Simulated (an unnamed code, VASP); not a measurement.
Two plane-wave programs on TlPtN

The input INCAR:

```
ALGO     = Normal         # electronic algorithm
EDIFF    = 1E-7           # SCF threshold, eV
EDIFFG   = -0.01          # ionic threshold
ENCUT    = 600            # plane-wave cutoff, eV
GGA      = PE             # functional
IBRION   = 2              # ionic algorithm
ISIF     = 3              # what is computed and relaxed
ISMEAR   = 0              # smearing method
LASPH    = True           # aspherical terms in the spheres
LCHARG   = False          # write CHGCAR
LREAL    = False          # projectors in reciprocal space
LWAVE    = False          # write WAVECAR
NELM     = 80             # most SCF steps
NSW      = 100            # ionic steps
PREC     = Accurate       # precision mode
SIGMA    = 0.1            # smearing width, eV
```

KPOINTS

```
k-points
0
Gamma
  8 8 4
```

POSCAR

```
TlPtN
1.0
    4.1699334719      0.0000000000      0.0000000000
    0.0000000000      4.1699334719      0.0000000000
    0.0000000000      0.0000000000      7.7444118636
Tl Pt N
2 2 2
Direct
    0.0000000000      0.0000000000      0.7996635899
    0.0000000000      0.0000000000      0.2003364101
    0.5000000000      0.5000000000      0.1687991092
    0.5000000000      0.5000000000      0.8312008908
    0.5000000000      0.5000000000      0.4265255624
    0.5000000000      0.5000000000      0.5734744376
```

Input for the unnamed code:

```yaml
crystal:
  lattice:
    - [4.1699334719, 0.0, 0.0]
    - [0.0, 4.1699334719, 0.0]
    - [0.0, 0.0, 7.7444118636]
  atoms:
    - { symbol: Tl, position: [0.0, 0.0, 0.7996635899] }
    - { symbol: Tl, position: [0.0, 0.0, 0.2003364101] }
    - { symbol: Pt, position: [0.5, 0.5, 0.1687991092] }
    - { symbol: Pt, position: [0.5, 0.5, 0.8312008908] }
    - { symbol: "N", position: [0.5, 0.5, 0.4265255624] }
    - { symbol: "N", position: [0.5, 0.5, 0.5734744376] }
basis:
  ecutwfc: 420
kpoints:
  mp_grid: { grid: [8, 8, 4] }
hamiltonian:
  xc: pbe
scf:
  occupations: { method: gaussian, width: 0.1 }
output:
  forces: true
  stress: true
  eigenvalues: true
relax:
  adjacent_minimum: "off"
  f_tol: 0.01
  max_steps: 80
  cell: { stress_tol: 0.05 }
```

Alike in both runs: task relaxation of cell and atoms; functional PBE; k mesh 8 × 8 × 4; occupations gaussian, width 0.1 eV; no spin polarisation.

```csv
,VASP,unnamed code
version,VASP 6.6.1,unnamed code
potentials or method,"VASP PAW PBE potentials, release 64 (Tl_d, Pt, N)","scalar-relativistic, plane waves, PAW"
plane-wave cutoff (eV),600,420
valence electrons in the cell,56,72
```

The unnamed code gave:

| Quantity | Value |
| --- | --- |
| gap on the k mesh at the Fermi level, each at its own relaxed structure (eV) | none |
| relaxed volume (Å³/atom) | 22.22 |
| relaxed length of the cell vector where the two differ most in proportion (Å) | 7.721 |

**Question.** Estimate VASP's values.

**Answer.** gap on the k mesh at the Fermi level, each at its own relaxed structure (eV): none; relaxed volume (Å³/atom): 22.19; relaxed length of the cell vector where the two differ most in proportion (Å): 7.715.

A gap of «none» marks a metal or a gap that the smearing closes. VASP's potentials hold 56 valence electrons a cell and the unnamed code's 72, so a difference there can come from the potentials and not from the codes.

Spin-orbit coupling is off throughout. Noted on VASP's run: the standard files for N, O and F lose accuracy on very short bonds.

Run times:

|  | unnamed code | VASP |
| --- | --- | --- |
| wall time | 130 s | not given |
| run on | 1 thread | 1 core |
| processor | Arm Neoverse V1 | Intel Xeon 6975P-C (Granite Rapids) |
| launch command | `dft run input.yaml --threads 1 --pin off --max-ram 2560MiB --backend cpu --events-out ev --progress --plain --runs-dir out` | `mpirun -np 1 vasp_std > vasp.out` |

Each time is that of a single run on a host shared with other jobs, which can slow it. The unnamed code's time covers its whole relaxation, of 7 steps. The unnamed code was a development build.
